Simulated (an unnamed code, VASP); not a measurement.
One calculation of HC18F, two programs

```
C F H
1.0
     7.39800    0.00000    0.00000
    -3.69900    6.40686    0.00000
     0.00000    0.00000   13.00000
C F H
18 1 1
Direct
  0.01230 0.00160 0.07262
  0.23335 0.11524 0.07554
  0.01230 0.34403 0.07262
  0.23335 0.45144 0.07554
  0.01408 0.67371 0.08334
  0.23388 0.78361 0.08477
  0.34486 0.00666 0.08306
  0.56594 0.12032 0.08570
  0.34452 0.33893 0.07375
  0.56480 0.44906 0.07434
  0.34486 0.67154 0.08306
  0.56594 0.77896 0.08570
  0.68316 0.00825 0.10768
  0.89371 0.11352 0.05491
  0.67582 0.33674 0.07811
  0.90299 0.45080 0.07966
  0.67582 0.67242 0.07811
  0.90299 0.78553 0.07966
  0.72021 0.02677 0.21803
  0.85288 0.09311 0.97149
```

Alike in both runs: functional PBE; dispersion D3(BJ); k mesh 2 × 2 × 1; occupations gaussian, width 0.02 eV; no spin polarisation.

The unnamed code relaxed the structure, and its values are those at the end. VASP's run is a single point on that final structure, the one shown.

|  | VASP | unnamed code |
| --- | --- | --- |
| version | VASP 6.6.1 | unnamed code |
| potentials or method | VASP PAW PBE potentials, release 64 (C_h, F_h, H_h) | scalar-relativistic, plane waves, PAW |
| plane-wave cutoff (eV) | 1010 | 420 |
| valence electrons in the cell | 80 | 80 |

The unnamed code gave:

- gap on the k mesh at the Fermi level (eV): 0.36
- rms of the force components (eV/Å): 0.003

Q: Estimate VASP's values.

A: gap on the k mesh at the Fermi level (eV): 0.36; rms of the force components (eV/Å): 0.010.

The unnamed code's warnings: xc potential rough in thin density.

The k mesh is coarse, so the values compare programs but aren't converged.

Time and hardware:

|  | unnamed code | VASP |
| --- | --- | --- |
| wall time | 127 s | not given |
| run on | 1 thread | 1 core |
| processor | Arm Neoverse V1 | Intel Xeon Platinum 8559C (Emerald Rapids) |
| launch command | `dft run input.yaml --threads 1 --pin off --max-ram 3072MiB --backend cpu --events-out ev --progress --plain --runs-dir out` | `mpirun -np 1 vasp_std > vasp.out` |

Each run was timed once on a host shared with other jobs, which can slow it. The unnamed code's time covers its whole relaxation, of 16 steps. The unnamed code was a development build. These times show the scale of the cost.
